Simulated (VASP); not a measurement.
# Cd (P6_3/mmc) in VASP: single point with PBEsol

Aim: the single point of Cd with PBEsol.

Program: VASP 6.6.1. These are calculated values, not measurements. Logs are shortened: lines on timing, memory, paths and dates and some standing lists are left out, and cuts for length are marked.

**1. The cell of the first run**

Symmetry: P6_3/mmc, No. 194, hexagonal system. The conventional cell has a = 2.979 Å, b = 2.979 Å, c = 5.618 Å, α = 90.00°, β = 90.00°, γ = 120.00°. Cd (site symmetry -6m2) has 12 Cd at 2.98 to 3.29 Å within 3.9 Å.

**2. Single point, PBEsol**

Input file INCAR:

```
SYSTEM = Cd
PREC = Accurate ; ENCUT = 500
EDIFF = 1E-6 ; ISMEAR = 0
SIGMA = 0.15 ; LREAL = .False.
LASPH = .True. ; NELM = 120
ALGO = Normal ; ISIF = 2
LWAVE = .False. ; LCHARG = .False.
GGA = PS ; NBANDS = 19
GGA_COMPAT = .False.
```

Input file KPOINTS:

```
Automatic mesh
0
Gamma
  24 24 10
  0 0 0
```

Input file POSCAR:

```
Cd
1.0
    2.9788725081      0.0000000000      0.0000000000
   -1.4894362540      2.5797792666      0.0000000000
    0.0000000000      0.0000000000      5.6176500000
Cd
2
Direct
    0.3333333333      0.6666666667      0.2500000000
    0.6666666667      0.3333333333      0.7500000000
```

Potentials or basis: VASP PAW PBE potentials, release 64 (Cd).

Run with:

```sh
> cat potpaw_PBE.64/Cd/POTCAR > POTCAR
> mpirun -np 1 vasp_std > vasp.out
```

OUTCAR:

```text
SYSTEM = Cd
   PREC = Accurate
   ENCUT = 500
   EDIFF = 1E-6
   ISMEAR = 0
   LREAL = .False.
   LASPH = .True.
   NELM = 120
   ISIF = 2
   GGA = PS

 ion  position               nearest neighbor table
   1  0.333  0.667  0.250-   2 3.29   2 3.29   2 3.29   2 3.29   2 3.29   2 3.29
   2  0.667  0.333  0.750-   1 3.29   1 3.29   1 3.29   1 3.29   1 3.29   1 3.29

  LATTYP: Found a hexagonal cell.
 ALAT       =     2.9788725081
 C/A-ratio  =     1.8858309594

  Lattice vectors:

 A1 = (   2.9788725081,   0.0000000000,   0.0000000000)
 A2 = (  -1.4894362540,   2.5797792666,   0.0000000000)
 A3 = (   0.0000000000,   0.0000000000,   5.6176500000)

Analysis of symmetry for initial positions (statically):
=====================================================================
 Subroutine PRICEL returns:
 Original cell was already a primitive cell.

 Routine SETGRP: Setting up the symmetry group for a
 hexagonal supercell.

 Subroutine GETGRP returns: Found 24 space group operations
 (whereof 12 operations were pure point group operations)
 out of a pool of 24 trial point group operations.

The static configuration has the point symmetry D_3d.
 The point group associated with its full space group is D_6h.

Analysis of symmetry for dynamics (positions and initial velocities):
=====================================================================
 Subroutine PRICEL returns:
 Original cell was already a primitive cell.

 Routine SETGRP: Setting up the symmetry group for a
 hexagonal supercell.

 Subroutine GETGRP returns: Found 24 space group operations
 (whereof 12 operations were pure point group operations)
 out of a pool of 24 trial point group operations.

The dynamic configuration has the point symmetry D_3d.
 The point group associated with its full space group is D_6h.

 Subroutine INISYM returns: Found 24 space group operations
 (whereof 12 operations are pure point group operations),
 and found     1 'primitive' translations

----------------------------------------------------------------------------------------

                                     Primitive cell

  volume of cell :      43.1707

  direct lattice vectors                    reciprocal lattice vectors
     2.978872508  0.000000000  0.000000000     0.335697482  0.193815032  0.000000000
    -1.489436254  2.579779267  0.000000000     0.000000000  0.387630063  0.000000000
     0.000000000  0.000000000  5.617650000     0.000000000  0.000000000  0.178010378

  length of vectors
     2.978872508  2.978872508  5.617650000     0.387630063  0.387630063  0.178010378

  position of ions in fractional coordinates (direct lattice)
     0.333333333  0.666666667  0.250000000
     0.666666667  0.333333333  0.750000000

  ion indices of the primitive-cell ions
   primitive index   ion index
                 1           1
                 2           2

----------------------------------------------------------------------------------------

 KPOINTS: Automatic mesh

Automatic generation of k-mesh.
 Grid dimensions read from file:
 generate k-points for:   24   24   10

 Generating k-lattice:

  Cartesian coordinates                     Fractional coordinates (reciprocal lattice)
     0.013987395  0.008075626  0.000000000     0.041666667  0.000000000  0.000000000
     0.000000000  0.016151253  0.000000000     0.000000000  0.041666667  0.000000000
     0.000000000  0.000000000  0.017801038     0.000000000  0.000000000  0.100000000

  Length of vectors
     0.016151253  0.016151253  0.017801038

  Shift w.r.t. Gamma in fractional coordinates (k-lattice)
     0.000000000  0.000000000  0.000000000

 Subroutine IBZKPT returns following result:
 ===========================================

 Found    366 irreducible k-points:

 Following reciprocal coordinates:
            Coordinates               Weight
  0.000000  0.000000  0.000000      1.000000
  0.041667 -0.000000  0.000000      6.000000
  0.083333 -0.000000  0.000000      6.000000
  0.125000 -0.000000  0.000000      6.000000
  0.166667  0.000000  0.000000      6.000000
  0.208333 -0.000000  0.000000      6.000000
[... 16 lines left out ...]
  0.416667  0.041667  0.000000     12.000000
  0.458333  0.041667  0.000000     12.000000
 [... further k-points ...]
   k-points           NKPTS =    366   k-points in BZ     NKDIM =    366   number of bands    NBANDS=     19
   number of dos      NEDOS =    301   number of ions     NIONS =      2
   total plane-waves  NPLWV =  24192
   dimension x,y,z NGX =    24 NGY =   24 NGZ =   42
   dimension x,y,z NGXF=    48 NGYF=   48 NGZF=   84
   ions per type =               2
   NGX,Y,Z   is equivalent  to a cutoff of  13.39, 13.39, 12.43 a.u.
   NGXF,Y,Z  is equivalent  to a cutoff of  26.79, 26.79, 24.86 a.u.
 SYSTEM =  Cd
   PREC   = accura    normal or accurate (medium, high low for compatibility)
   ISTART =      0    job   : 0-new  1-cont  2-samecut
   ICHARG =      2    charge: 1-file 2-atom 10-const
   ISPIN  =      1    spin polarized calculation?
   LNONCOLLINEAR =      F non collinear calculations
   LSORBIT =      F    spin-orbit coupling
   LASPH  =      T    aspherical Exc in radial PAW
   ENCUT  =  500.0 eV  36.75 Ry    6.06 a.u.   5.43  5.43 10.24*2*pi/ulx,y,z
   NELM   =    120;   NELMIN=  2; NELMDL= -5     # of ELM steps
   EDIFF  = 0.1E-05   stopping-criterion for ELM
   LREAL  =      F    real-space projection
   EDIFFG = 0.1E-04   stopping-criterion for IOM
   NSW    =      0    number of steps for IOM
   IBRION =     -1    ionic relax: 0-MD 1-quasi-New 2-CG
   NFREE  =      0    steps in history (QN), initial steepest desc. (CG)
   ISIF   =      2    stress and relaxation
   ISYM   =      2    0-nonsym 1-usesym 2-fastsym
   POTIM  = 0.5000    time-step for ionic-motion
   TEBEG  =    0.0;   TEEND  =   0.0 temperature during run
   PSTRESS=    0.0 pullay stress
   NELECT =      24.0000    total number of electrons
   NUPDOWN=      -1.0000    fix difference up-down
   EMIN   =  10.00;   EMAX   =-10.00  energy-range for DOS
   EFERMI =   0.00;   METHOD = LEGACY
   ISMEAR =     0;   SIGMA  =   0.15  broadening in eV -4-tet -1-fermi 0-gaus
   EFERMI_NEDOS =   21; number of points for ismear=-14 and -15
   IALGO  =     38    algorithm
   IMIX   =      4    mixing-type and parameters
     AMIX     =   0.40;   BMIX     =  1.00
     AMIX_MAG =   1.60;   BMIX_MAG =  1.00
  volume/ion in A,a.u.               =      21.59       145.67
  Fermi-wavevector in a.u.,A,eV,Ry     =   1.346115  2.543789 24.654109  1.812026
  Thomas-Fermi vector in A             =   2.473973
   LORBIT       =      0    0 simple, 1 ext, 2 COOP (PROOUT), +10 PAW based schemes
   GGA     = PS    functional components
   LHFCALC =     F    Hartree Fock is set to
   AEXX    =    0.0000 exact exchange contribution
   IVDW    =     0    specifies the selected vdW correction
   LEPSILON=     F    determine dielectric tensor
   LRPA    =     F    only Hartree local field effects (RPA)
 non-spin polarized calculation
 Gauss-broadening in eV      SIGMA  =   0.15
  energy-cutoff  :      500.00
  volume of cell :       43.17
 maximum number of plane-waves:      1131
 NGX is ok and might be reduce to    24

 number of electron      23.9999993 magnetization

 Free energy of the ion-electron system (eV)
  ---------------------------------------------------
  ext. energy  EPLUGINS =         0.00000000
  ---------------------------------------------------
  free energy    TOTEN  =        -2.39986409 eV

  energy without entropy =       -2.39553893  energy(sigma->0) =       -2.39770151

 E-fermi :   2.7886     XC(G=0): -11.2104

 val. band max:        2.7723878347   @ k =   0.3750   0.2500   0.4000
 cond. band min:       2.8023773754   @ k =   0.3333   0.3333   0.0000
 fundamental gap:      0.0299895408
 Fermi energy:         2.7886275870

 k-point     1 :       0.0000    0.0000    0.0000
  band No.  band energies     occupation
      1      -7.0506      2.00000
      2      -6.7821      2.00000
      3      -6.4033      2.00000
      4      -6.4032      2.00000
      5      -6.3515      2.00000
      6      -6.3515      2.00000
[... 11 lines left out ...]
     18      17.6594      0.00000
     19      18.5162      0.00000

 k-point     2 :       0.0417   -0.0000    0.0000
  band No.  band energies     occupation
      1      -7.0316      2.00000
      2      -6.7624      2.00000
      3      -6.4106      2.00000
      4      -6.3869      2.00000
      5      -6.3582      2.00000
      6      -6.3358      2.00000
[... 11 lines left out ...]
     18      17.6522      0.00000
     19      18.7552      0.00000

 k-point     3 :       0.0833   -0.0000    0.0000
  band No.  band energies     occupation
      1      -6.9788      2.00000
      2      -6.7133      2.00000
      3      -6.4293      2.00000
      4      -6.3765      2.00000
      5      -6.3388      2.00000
      6      -6.2894      2.00000
[... 11 lines left out ...]
     18      17.6226      0.00000
     19      18.9639      0.00000

 k-point     4 :       0.1250   -0.0000    0.0000
  band No.  band energies     occupation
      1      -6.9080      2.00000
      2      -6.6588      2.00000
      3      -6.4599      2.00000
      4      -6.3855      2.00000
      5      -6.2613      2.00000
      6      -6.2147      2.00000
[... 407 lines left out ...]
     18      15.6617      0.00000
     19      16.0845      0.00000

 k-point    23 :       0.4167    0.0417    0.0000
  band No.  band energies     occupation
      1      -7.1476      2.00000
      2      -6.9460      2.00000
      3      -6.7906      2.00000
      4      -6.3199      2.00000
      5      -6.1517      2.00000
      6      -6.0794      2.00000
[... 11 lines left out ...]
     18      15.3945      0.00000
     19      16.0128      0.00000

 k-point    24 :       0.4583    0.0417    0.0000
  band No.  band energies     occupation
      1      -7.1674      2.00000
      2      -6.9660      2.00000
      3      -6.8181      2.00000
      4      -6.3360      2.00000
      5      -6.1615      2.00000
      6      -6.0575      2.00000
[... 11 lines left out ...]
     18      15.2582      0.00000
     19      15.9779      0.00000

 [... further k-points ...]

------------------------ aborting loop because EDIFF is reached ----------------------------------------

  FORCE on cell =-STRESS in cart. coord.  units (eV):
  Direction    XX          YY          ZZ          XY          YZ          ZX
  --------------------------------------------------------------------------------------
  -------------------------------------------------------------------------------------
  Total       -0.3794539     -0.3794539     -0.2340045     -0.0000000      0.0000000      0.0000000
  in kB      -14.0825229    -14.0825229     -8.6845149     -0.0000000      0.0000000      0.0000000
  external PRESSURE =     -12.2831869 kB  Pullay stress =       0.0000000 kB

 VOLUME and BASIS-vectors are now :
 -----------------------------------------------------------------------------
  energy-cutoff  :      500.00
  volume of cell :       43.17
      direct lattice vectors                 reciprocal lattice vectors
     2.978872508  0.000000000  0.000000000     0.335697482  0.193815032  0.000000000
    -1.489436254  2.579779267  0.000000000     0.000000000  0.387630063  0.000000000
     0.000000000  0.000000000  5.617650000     0.000000000  0.000000000  0.178010378

 POSITION                                       TOTAL-FORCE (eV/Angst)
 -----------------------------------------------------------------------------------
     -0.00000      1.71985      1.40441        -0.000000     -0.000000      0.000000
      1.48944      0.85993      4.21324         0.000000      0.000000      0.000000
 -----------------------------------------------------------------------------------
    total drift:                                0.000000     -0.000000      0.000000

  FREE ENERGIE OF THE ION-ELECTRON SYSTEM (eV)
  ---------------------------------------------------
  free  energy   TOTEN  =        -2.3998640913 eV

  energy  without entropy=       -2.3955389270  energy(sigma->0) =       -2.39770151
```

Wall time 4.2 min (1 thread of Intel Xeon 8481C, shared host); peak memory 0.34 GiB.

What came out:

- Free energy: -2.3999 eV
- Pressure: -1.2 GPa
- Band gap on the k mesh: zero (bands 12 and 13 overlap by 4.44 eV)

Stress tensor (GPa, compression positive):
```
-1.41  0.00  0.00
 0.00 -1.41  0.00
 0.00  0.00 -0.87
```

Caveat: the PAW data sets were made with another functional, which shifts forces and pressure a little.

The gap in the log of VASP goes by the Fermi energy; the results here count the filled bands.